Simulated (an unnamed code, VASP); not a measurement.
Ge: VASP beside the unnamed code

```xyz
12
Lattice="5.8499 0.0000 0.0000 0.0000 5.8499 0.0000 0.0000 0.0000 6.8857" Properties=species:S:1:pos:R:3 pbc="T T T"
Ge    0.5368    0.5368    0.0000
Ge    2.3882    3.4617    5.1642
Ge    5.3131    5.3131    3.4428
Ge    3.4617    2.3882    1.7214
Ge    1.0128    2.1532    1.8213
Ge    0.7718    3.9378    0.0999
Ge    4.8370    3.6967    5.2642
Ge    5.0781    1.9121    3.5428
Ge    3.9378    0.7718   -0.0999
Ge    3.6967    4.8370    1.6215
Ge    1.9121    5.0781    3.3429
Ge    2.1532    1.0128    5.0643
```

Change from the starting cell: volume scaled by 0.96, ions relaxed.

Alike in both runs: functional PBE; k mesh 8 × 8 × 7; occupations fermi-dirac, width 0.02 eV; no spin polarisation.

The unnamed code relaxed the structure, and its values are those at the end. VASP's run is a single point on that final structure, the one shown.

|  | VASP | unnamed code |
| --- | --- | --- |
| version | VASP 6.6.1 | unnamed code |
| potentials or method | VASP PAW PBE potentials, release 64 (Ge_d) | plane-wave PAW, scalar-relativistic |
| plane-wave cutoff (eV) | 500 | 420 |
| valence electrons in the cell | 168 | 168 |

|  | VASP | unnamed code | unnamed code less VASP |
| --- | --- | --- | --- |
| pressure (GPa) | 5.9 | 6.0 | +0.11 |
| rms of the force components (eV/Å) | 0.012 | 0.011 | -0.0007 |

The functional is the same, so the differences come from potentials, cutoffs and numerics. The unnamed code's warnings: stress scf threshold loose.

Time and hardware:

- unnamed code: 53 s of wall time on 4 threads of an Intel Xeon 6975P-C (Granite Rapids), started by `dft run input.yaml --threads 4 --pin off --max-ram 8192MiB --backend cpu --events-out ev --progress --plain --runs-dir out`.

Each time is that of a single run on a shared host, so it is rough. The unnamed code's time covers its whole relaxation, of 3 steps. The unnamed code was a development build. These times show the scale of the cost.
